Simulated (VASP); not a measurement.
Set up this calculation in VASP 6.6.1, as the native input.

```yaml
Task: single point
Functional: PBE
Potentials_or_basis: VASP PAW PBE potentials, release 64 (Mg, Se)
Cutoff: 600 eV
k_mesh: 6 × 6 × 6
Occupations: gaussian, width 0.01 eV
Spin: no spin polarisation
Dipole_correction: no
Further_INCAR_settings: ALGO = Normal; EDIFF = 1e-06; NBANDS = 11
```

The structure of MgSe lies in POSCAR:

```
MgSe
1.0
    0.0000000000      2.9735414851      2.9735414851
    2.9735414851      0.0000000000      2.9735414851
    2.9735414851      2.9735414851      0.0000000000
Mg Se
1 1
Direct
    0.0000000000      0.0000000000      0.0000000000
    0.2500000000      0.2500000000      0.2500000000
```

One way to write it, as run:

INCAR

```
SYSTEM = MgSe
PREC = Accurate ; ENCUT = 600
EDIFF = 1E-6 ; ISMEAR = 0
SIGMA = 0.01 ; LREAL = .FALSE.
LASPH = .TRUE. ; NELM = 120
ALGO = Normal ; ISIF = 2
LWAVE = .FALSE. ; LCHARG = .FALSE.
GGA = PE ; NBANDS = 11
GGA_COMPAT = .FALSE.
```

KPOINTS

```
regular mesh
0
G
  6 6 6
  0 0 0
```

Potentials or basis: VASP PAW PBE potentials, release 64 (Mg, Se).

Launch:

```console
$ cat potpaw_PBE.64/Mg/POTCAR potpaw_PBE.64/Se/POTCAR > POTCAR
$ mpirun -np 1 vasp_std > vasp.out
```

Results of the run:

```
Pressure               : 1.1 GPa
Band gap on the k mesh : 2.64 eV
```

It took 7.3 s on 1 thread of Intel(R) Xeon(R) 6975P-C (Granite Rapids), on a shared host, peak memory 0.2 GiB.
